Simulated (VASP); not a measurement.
# MgS (Fm-3m) in VASP: relaxation of cell and atoms with LDA

Aim: the relaxation of cell and atoms of MgS with LDA.

All numbers are computed with VASP 6.6.1; they aren't measurements. Logs are shortened: lines on timing, memory, paths and dates and some standing lists are left out, and cuts for length are marked.

**1. The cell of the first run**

It takes space group Fm-3m (No. 225, cubic). Conventional cell: a = 5.230 Å, b = 5.230 Å, c = 5.230 Å, α = 90.00°, β = 90.00°, γ = 90.00°. Mg (site symmetry m-3m) has 6 S at 2.61 Å within 3.4 Å. S (site symmetry m-3m) has 6 Mg at 2.61 Å within 3.4 Å.

**2. Relaxation of cell and atoms, LDA**

INCAR reads:

```
PREC = Accurate
ENCUT = 600
EDIFF = 1E-7
ISMEAR = 0
SIGMA = 0.02
LREAL = F
LASPH = T
NELM = 120
ALGO = Normal
ISIF = 3
LWAVE = F
LCHARG = F
GGA = CA
IBRION = 2
NSW = 70
EDIFFG = -0.005
GGA_COMPAT = F
NELMIN = 4
```

KPOINTS reads:

```
Automatic mesh
0
Gamma
  8 8 8
```

POSCAR reads:

```
MgS
1.0
    0.0000000000      2.6148576572      2.6148576572
    2.6148576572      0.0000000000      2.6148576572
    2.6148576572      2.6148576572      0.0000000000
Mg S
1 1
Direct
    0.0000000000      0.0000000000      0.0000000000
    0.5000000000      0.5000000000      0.5000000000
```

Potentials or basis: VASP PAW LDA potentials, release 64 (Mg, S).

Launch:

```console
$ cat potpaw_LDA.64/Mg/POTCAR potpaw_LDA.64/S/POTCAR > POTCAR
$ mpirun -np 1 vasp_std > vasp.out
```

OUTCAR:

```text
PREC = Accurate
   ENCUT = 600
   EDIFF = 1E-7
   ISMEAR = 0
   LREAL = F
   LASPH = T
   NELM = 120
   ISIF = 3
   GGA = CA
   IBRION = 2
   NSW = 70
   EDIFFG = -0.005
   NELMIN = 4

 ion  position               nearest neighbor table
   1  0.000  0.000  0.000-   2 2.61   2 2.61   2 2.61   2 2.61   2 2.61   2 2.61
   2  0.500  0.500  0.500-   1 2.61   1 2.61   1 2.61   1 2.61   1 2.61   1 2.61

  LATTYP: Found a face centered cubic cell.
 ALAT       =     5.2297153144

  Lattice vectors:

 A1 = (   0.0000000000,   2.6148576572,   2.6148576572)
 A2 = (   2.6148576572,   0.0000000000,   2.6148576572)
 A3 = (   2.6148576572,   2.6148576572,   0.0000000000)

Analysis of symmetry for initial positions (statically):
=====================================================================
 Subroutine PRICEL returns:
 Original cell was already a primitive cell.

 Routine SETGRP: Setting up the symmetry group for a
 face centered cubic supercell.

 Subroutine GETGRP returns: Found 48 space group operations
 (whereof 48 operations were pure point group operations)
 out of a pool of 48 trial point group operations.

The static configuration has the point symmetry O_h .

Analysis of symmetry for dynamics (positions and initial velocities):
=====================================================================
 Subroutine PRICEL returns:
 Original cell was already a primitive cell.

 Routine SETGRP: Setting up the symmetry group for a
 face centered cubic supercell.

 Subroutine GETGRP returns: Found 48 space group operations
 (whereof 48 operations were pure point group operations)
 out of a pool of 48 trial point group operations.

The dynamic configuration has the point symmetry O_h .

 Subroutine INISYM returns: Found 48 space group operations
 (whereof 48 operations are pure point group operations),
 and found     1 'primitive' translations

----------------------------------------------------------------------------------------

                                     Primitive cell

  volume of cell :      35.7581

  direct lattice vectors                    reciprocal lattice vectors
     0.000000000  2.614857657  2.614857657    -0.191214997  0.191214997  0.191214997
     2.614857657  0.000000000  2.614857657     0.191214997 -0.191214997  0.191214997
     2.614857657  2.614857657  0.000000000     0.191214997  0.191214997 -0.191214997

  length of vectors
     3.697967162  3.697967162  3.697967162     0.331194091  0.331194091  0.331194091

  position of ions in fractional coordinates (direct lattice)
     0.000000000  0.000000000  0.000000000
     0.500000000  0.500000000  0.500000000

  ion indices of the primitive-cell ions
   primitive index   ion index
                 1           1
                 2           2

----------------------------------------------------------------------------------------

 KPOINTS: Automatic mesh

Automatic generation of k-mesh.
 Grid dimensions read from file:
 generate k-points for:    8    8    8

 Generating k-lattice:

  Cartesian coordinates                     Fractional coordinates (reciprocal lattice)
    -0.023901875  0.023901875  0.023901875     0.125000000  0.000000000  0.000000000
     0.023901875 -0.023901875  0.023901875     0.000000000  0.125000000  0.000000000
     0.023901875  0.023901875 -0.023901875     0.000000000  0.000000000  0.125000000

  Length of vectors
     0.041399261  0.041399261  0.041399261

  Shift w.r.t. Gamma in fractional coordinates (k-lattice)
     0.000000000  0.000000000  0.000000000

 Subroutine IBZKPT returns following result:
 ===========================================

 Found     29 irreducible k-points:

 Following reciprocal coordinates:
            Coordinates               Weight
  0.000000  0.000000  0.000000      1.000000
  0.125000  0.000000  0.000000      8.000000
  0.250000  0.000000  0.000000      8.000000
  0.375000  0.000000  0.000000      8.000000
  0.500000  0.000000  0.000000      4.000000
  0.125000  0.125000  0.000000      6.000000
[... 16 lines left out ...]
  0.500000  0.250000  0.125000     48.000000
 -0.375000  0.250000  0.125000     24.000000
 [... further k-points ...]
   k-points           NKPTS =     29   k-points in BZ     NKDIM =     29   number of bands    NBANDS=      8
   number of dos      NEDOS =    301   number of ions     NIONS =      2
   total plane-waves  NPLWV =  27000
   dimension x,y,z NGX =    30 NGY =   30 NGZ =   30
   dimension x,y,z NGXF=    60 NGYF=   60 NGZF=   60
   ions per type =               1   1
   NGX,Y,Z   is equivalent  to a cutoff of  13.49, 13.49, 13.49 a.u.
   NGXF,Y,Z  is equivalent  to a cutoff of  26.97, 26.97, 26.97 a.u.
 SYSTEM =  unknown system
   PREC   = accura    normal or accurate (medium, high low for compatibility)
   ISTART =      0    job   : 0-new  1-cont  2-samecut
   ICHARG =      2    charge: 1-file 2-atom 10-const
   ISPIN  =      1    spin polarized calculation?
   LNONCOLLINEAR =      F non collinear calculations
   LSORBIT =      F    spin-orbit coupling
   LASPH  =      T    aspherical Exc in radial PAW
   ENCUT  =  600.0 eV  44.10 Ry    6.64 a.u.   7.39  7.39  7.39*2*pi/ulx,y,z
   NELM   =    120;   NELMIN=  4; NELMDL= -5     # of ELM steps
   EDIFF  = 0.1E-06   stopping-criterion for ELM
   LREAL  =      F    real-space projection
   EDIFFG = -.5E-02   stopping-criterion for IOM
   NSW    =     70    number of steps for IOM
   IBRION =      2    ionic relax: 0-MD 1-quasi-New 2-CG
   NFREE  =      1    steps in history (QN), initial steepest desc. (CG)
   ISIF   =      3    stress and relaxation
   ISYM   =      2    0-nonsym 1-usesym 2-fastsym
   POTIM  = 0.5000    time-step for ionic-motion
   TEBEG  =    0.0;   TEEND  =   0.0 temperature during run
   PSTRESS=    0.0 pullay stress
   NELECT =       8.0000    total number of electrons
   NUPDOWN=      -1.0000    fix difference up-down
   EMIN   =  10.00;   EMAX   =-10.00  energy-range for DOS
   EFERMI =   0.00;   METHOD = LEGACY
   ISMEAR =     0;   SIGMA  =   0.02  broadening in eV -4-tet -1-fermi 0-gaus
   EFERMI_NEDOS =   21; number of points for ismear=-14 and -15
   IALGO  =     38    algorithm
   IMIX   =      4    mixing-type and parameters
     AMIX     =   0.40;   BMIX     =  1.00
     AMIX_MAG =   1.60;   BMIX_MAG =  1.00
  volume/ion in A,a.u.               =      17.88       120.65
  Fermi-wavevector in a.u.,A,eV,Ry     =   0.993833  1.878072 13.438531  0.987704
  Thomas-Fermi vector in A             =   2.125742
   LORBIT       =      0    0 simple, 1 ext, 2 COOP (PROOUT), +10 PAW based schemes
   GGA     = CA    functional components
   LHFCALC =     F    Hartree Fock is set to
   AEXX    =    0.0000 exact exchange contribution
   IVDW    =     0    specifies the selected vdW correction
   LEPSILON=     F    determine dielectric tensor
   LRPA    =     F    only Hartree local field effects (RPA)
 conjugate gradient relaxation of ions
 non-spin polarized calculation
 Gauss-broadening in eV      SIGMA  =   0.02
  energy-cutoff  :      600.00
  volume of cell :       35.76
 maximum number of plane-waves:      1243
 NGX is ok and might be reduce to    30

--------------------------------------- Ionic step        1  -------------------------------------------

 number of electron       7.9999999 magnetization

 Free energy of the ion-electron system (eV)
  ---------------------------------------------------
  ext. energy  EPLUGINS =         0.00000000
  ---------------------------------------------------
  free energy    TOTEN  =        -9.55713856 eV

  energy without entropy =       -9.55713856  energy(sigma->0) =       -9.55713856

 E-fermi :   3.5359     XC(G=0):  -9.9257

 val. band max:        3.4448950503   @ k =   0.0000   0.0000   0.0000
 cond. band min:       5.9706678963   @ k =   0.5000   0.5000   0.0000
 fundamental gap:      2.5257728460
 Fermi energy:         3.5359190833

 k-point     1 :       0.0000    0.0000    0.0000
  band No.  band energies     occupation
      1      -9.1093      2.00000
      2       3.4449      2.00000
      3       3.4449      2.00000
      4       3.4449      2.00000
      5       6.8193      0.00000
      6      11.2914      0.00000
      7      11.2914      0.00000
      8      11.2914      0.00000

 k-point     2 :       0.1250    0.0000    0.0000
  band No.  band energies     occupation
      1      -8.9596      2.00000
      2       2.3763      2.00000
      3       3.3460      2.00000
      4       3.3460      2.00000
      5       7.6466      0.00000
      6      10.9514      0.00000
      7      11.5291      0.00000
      8      11.5291      0.00000
[... 300 lines left out ...]
 POSITION                                       TOTAL-FORCE (eV/Angst)
 -----------------------------------------------------------------------------------
      5.09367      2.54683      2.54683         0.000000     -0.000000     -0.000000
      2.54683      2.54683      2.54683        -0.000000      0.000000      0.000000
 -----------------------------------------------------------------------------------
    total drift:                               -0.000000     -0.000000      0.000000

  FREE ENERGIE OF THE ION-ELECTRON SYSTEM (eV)
  ---------------------------------------------------
  free  energy   TOTEN  =        -9.5910894431 eV

  energy  without entropy=       -9.5910894431  energy(sigma->0) =       -9.59108944

--------------------------------------- Ionic step        3  -------------------------------------------

 number of electron       8.0000001 magnetization

 Free energy of the ion-electron system (eV)
  ---------------------------------------------------
  ext. energy  EPLUGINS =         0.00000000
  ---------------------------------------------------
  free energy    TOTEN  =        -9.59290636 eV

  energy without entropy =       -9.59290636  energy(sigma->0) =       -9.59290636

 E-fermi :   4.1390     XC(G=0): -10.1941

 val. band max:        4.0406875220   @ k =   0.0000   0.0000   0.0000
 cond. band min:       6.7038494847   @ k =   0.5000   0.5000   0.0000
 fundamental gap:      2.6631619627
 Fermi energy:         4.1390447964

 k-point     1 :       0.0000    0.0000    0.0000
  band No.  band energies     occupation
      1      -8.8944      2.00000
      2       4.0407      2.00000
      3       4.0407      2.00000
      4       4.0407      2.00000
      5       7.9358      0.00000
      6      11.8412      0.00000
      7      11.8412      0.00000
      8      11.8412      0.00000

 k-point     2 :       0.1250    0.0000    0.0000
  band No.  band energies     occupation
      1      -8.7287      2.00000
      2       2.9313      2.00000
      3       3.9273      2.00000
      4       3.9273      2.00000
      5       8.7277      0.00000
      6      11.5624      0.00000
      7      12.1125      0.00000
      8      12.1125      0.00000
[... 264 lines left out ...]
 POSITION                                       TOTAL-FORCE (eV/Angst)
 -----------------------------------------------------------------------------------
      0.00000      0.00000      0.00000         0.000000      0.000000      0.000000
      2.55885      2.55885      2.55885        -0.000000     -0.000000     -0.000000
 -----------------------------------------------------------------------------------
    total drift:                               -0.000000     -0.000000      0.000000

  FREE ENERGIE OF THE ION-ELECTRON SYSTEM (eV)
  ---------------------------------------------------
  free  energy   TOTEN  =        -9.5929063556 eV

  energy  without entropy=       -9.5929063556  energy(sigma->0) =       -9.59290636

 reached required accuracy - stopping structural energy minimisation
```

It took 22 s on 1 thread of AMD EPYC (Zen 3), shared host; peak memory 0.13 GiB.

What came out:

* Free energy: -9.5929 eV
* Relaxed volume: 16.75 Å³/atom
* Relaxed cell: a = 3.619 Å, b = 3.619 Å, c = 3.619 Å, α = 60.00°, β = 60.00°, γ = 60.00°
* Space group after relaxing (to 0.1 Å): Fm-3m (No. 225)
* Energy gained by relaxing: 17.9 meV/atom
* Ionic steps: 3
* Pressure after relaxing: 0.0 GPa
* Band gap on the k mesh: 2.66 eV (least direct gap 3.90 eV)

The path:
| step | energy change (eV) | largest force (eV/Å) | pressure (GPa) | volume (Å³) |
| --- | --- | --- | --- | --- |
| 1 | 0.0000 | 0.0000 | -4.83 | 35.76 |
| 2 | -0.0340 | 0.0000 | 1.25 | 33.04 |
| 3 | -0.0358 | 0.0000 | 0.01 | 33.51 |

Final structure:
```
Mg S
1.0
     0.00000    2.55885    2.55885
     2.55885    0.00000    2.55885
     2.55885    2.55885    0.00000
Mg S
1 1
Direct
  0.00000 0.00000 0.00000
  0.50000 0.50000 0.50000
```

A k mesh can miss the band edges. LDA usually gives volumes a few per cent too small.
